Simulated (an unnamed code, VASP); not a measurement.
# One calculation of Pt, two programs

File INCAR:

```
SYSTEM = Pt
PREC = Accurate ; ENCUT = 520
EDIFF = 1E-6 ; ISMEAR = 0
SIGMA = 0.15 ; LREAL = .False.
LASPH = .True. ; NELM = 60
ALGO = Fast ; ISIF = 2
LWAVE = .False. ; LCHARG = .True.
GGA = PE ; LELF = .True.
LVHAR = .True. ; NBANDS = 17
```

File KPOINTS:

```
Automatic mesh
0
Gamma
  18 18 10
  0 0 0
```

Contents of POSCAR:

```
Pt
1.0
    2.6206126340      0.0000000000      0.0000000000
   -1.3103063170      2.6278619220      0.0000000000
    0.0000000000      0.0000000000      4.7813829983
Pt
2
Direct
    0.6666666667      0.3333333333      0.7500000000
    0.3333333333      0.6666666667      0.2500000000
```

Input for the unnamed code:

```yaml
crystal:
  lattice:
    - [2.620612634, 0.0, 0.0]
    - [-1.310306317, 2.627861922, 0.0]
    - [0.0, 0.0, 4.7813829983]
  atoms:
    - { symbol: Pt, position: [0.6666666667, 0.3333333333, 0.75] }
    - { symbol: Pt, position: [0.3333333333, 0.6666666667, 0.25] }
basis:
  ecutwfc: 420
kpoints:
  mp_grid: { grid: [18, 18, 10] }
hamiltonian:
  xc: pbe
scf:
  occupations: { method: gaussian, width: 0.15 }
output:
  forces: true
  stress: true
  eigenvalues: true
```

Change from the starting cell: normal strain along x -0.0500, normal strain along y +0.1000.

Alike in both runs: task single point; functional PBE; k mesh 18 × 18 × 10; occupations gaussian, width 0.15 eV; no spin polarisation.

|  | VASP | unnamed code |
| --- | --- | --- |
| version | VASP 6.6.1 | unnamed code |
| potentials or method | VASP PAW PBE potentials, release 64 (Pt) | scalar-relativistic, plane waves, PAW |
| plane-wave cutoff (eV) | 520 | 420 |
| valence electrons in the cell | 20 | 36 |

|  | VASP | unnamed code | unnamed code less VASP |
| --- | --- | --- | --- |
| gap on the k mesh at the Fermi level (eV) | none | none | - |
| pressure (GPa) | -5.8 | -5.4 | +0.42 |
| traceless stress, the component that is largest in VASP (GPa) | 15.90 | 16.01 | +0.114 |
| rms of the force components (eV/Å) | 0.017 | 0.016 | -0.0015 |

Atom by atom the forces differ by 0.002 eV/Å (rms over components). A gap of «none» marks a metal or a gap that the smearing closes. VASP's potentials hold 20 valence electrons a cell and the unnamed code's 36, so a difference there can come from the potentials and not from the codes.

Neither program's run includes spin-orbit coupling.

How long it took:

|  | unnamed code | VASP |
| --- | --- | --- |
| wall time | 7.2 s | not given |
| run on | 1 thread | 1 core |
| processor | Intel Xeon 6975P-C (Granite Rapids) | Intel Xeon 8259CL |
| launch command | `dft run input.yaml --threads 1 --pin off --max-ram 2048MiB --backend cpu --events-out ev --progress --plain --runs-dir out` | `mpirun -np 1 vasp_std > vasp.out` |

Each run was timed once on a host shared with other jobs, which can slow it. A time includes anything else that the run computed. The unnamed code was a development build.
